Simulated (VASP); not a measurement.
## LaCuBr3: single point with PBE

Crystal: LaCuBr3.

```xyz
5
Lattice="0.0000 4.8549 0.0000 4.8549 0.0000 0.0000 2.4275 2.4275 -5.9207" Properties=species:S:1:pos:R:3 pbc="T T T"
La    2.4275    2.4275   -4.3387
Cu    4.8549    4.8549   -5.6792
Br    2.4275    4.8549   -1.3890
Br    4.8549    2.4275   -1.3890
Br    4.8549    4.8549   -2.9426
```

* Program: VASP 6.6.1
* Task: single point
* Functional: PBE
* Potentials or basis: VASP PAW PBE potentials, release 64 (La, Cu, Br)
* Cutoff: 520 eV
* k mesh: 8 × 8 × 8
* Occupations: fermi-dirac, width 0.1 eV
* Spin: no spin polarisation
* Dipole correction: no
* k mesh for the DOS: 12 × 12 × 12
* Occupations for the DOS: tetrahedron
* Further INCAR settings: ALGO = Normal; EDIFF = 1e-06; NBANDS = 30

```json
{
  "Valence electrons inside the program's atomic spheres": "La 8.21; Cu 9.75; Br 4.85, 4.82 (each value once)"
}
```

Levels at points of the mesh, in eV from the Fermi level:
| k point | band 17 | band 18 | band 19 | band 20 | band 21 | band 22 | band 23 | band 24 | band 25 | band 26 |
| --- | --- | --- | --- | --- | --- | --- | --- | --- | --- | --- |
| (0.00, 0.00, 0.00) | -2.40 | -2.37 | -2.04 | -1.45 | -1.45 | -0.59 | 0.40 | 0.43 | 0.44 | 0.45 |
| (0.50, 0.00, 0.00) | -2.38 | -2.32 | -2.15 | -1.70 | -1.62 | 0.03 | 0.36 | 0.38 | 0.40 | 0.46 |
| (0.50, 0.50, 0.00) | -2.30 | -2.27 | -1.99 | -1.90 | -1.40 | -0.01 | 0.36 | 0.38 | 0.43 | 0.46 |
| (0.00, 0.00, 0.50) | -2.17 | -1.97 | -1.97 | -1.76 | -1.76 | -0.71 | -0.29 | 0.36 | 0.36 | 0.43 |

Wall time 19 min on 1 thread of Intel(R) Xeon(R) Processor (Emerald Rapids), on a shared host, peak memory 0.81 GiB.

Caveat: spin-orbit coupling is left out, which moves the levels of the heavy elements; an odd number of electrons without spin polarisation forces a metal; a magnetic or distorted state may lie lower.
